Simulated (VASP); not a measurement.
Write the native input for VASP 6.6.1 that does the following.

```yaml
Task: single point
Functional: PBEsol
Potentials_or_basis: VASP PAW PBE potentials, release 64 (Al)
Cutoff: 400 eV
k_mesh: 15 × 15 × 1
Occupations: methfessel-paxton, width 0.1 eV
Spin: no spin polarisation
Dipole_correction: yes
Further_INCAR_settings: ALGO = Normal; EDIFF = 1e-06; NBANDS = 12; NELMDL = -8
```

The structure of Al lies in POSCAR:

```
Al
1.0
    2.9261087288      0.0000000000      0.0000000000
   -1.4630543644      2.5340844934      0.0000000000
    0.0000000000      0.0000000000     24.1027443464
Al
3
Direct
    0.3333333333      0.6666666667      0.5417503996
    1.0000000000      0.0000000000      0.6349030931
    0.6666666667      0.3333333333      0.7305808046
```

These files were run (other wordings do the same):

INCAR

```
SYSTEM = Al
PREC = Accurate
ENCUT = 400
EDIFF = 1E-6
ISMEAR = 1
SIGMA = 0.1
LREAL = .FALSE.
LASPH = .TRUE.
NELM = 120
ALGO = Normal
ISIF = 2
LWAVE = .FALSE.
LCHARG = .FALSE.
LDIPOL = .TRUE.
IDIPOL = 3
DIPOL = 0.5 0.5 0.636
GGA = PS
NBANDS = 12
GGA_COMPAT = .FALSE.
NELMDL = -8
```

KPOINTS

```
Automatic mesh
0
G
  15 15 1
  0 0 0
```

Potentials or basis: VASP PAW PBE potentials, release 64 (Al).

The run is started by

```console
$ cat potpaw_PBE.64/Al/POTCAR > POTCAR
$ mpirun -np 1 vasp_std > vasp.out
```

It gave:

```
Largest force          : 0.177 eV/Å
Band gap on the k mesh : zero (an odd number of electrons rules out a gap without spin polarisation)
```

Caveat: the PAW data sets were made with another functional, which shifts forces and pressure a little.

Run time: 72 s on 1 thread of Intel Xeon 8481C, on a shared host, peak memory 0.23 GiB.
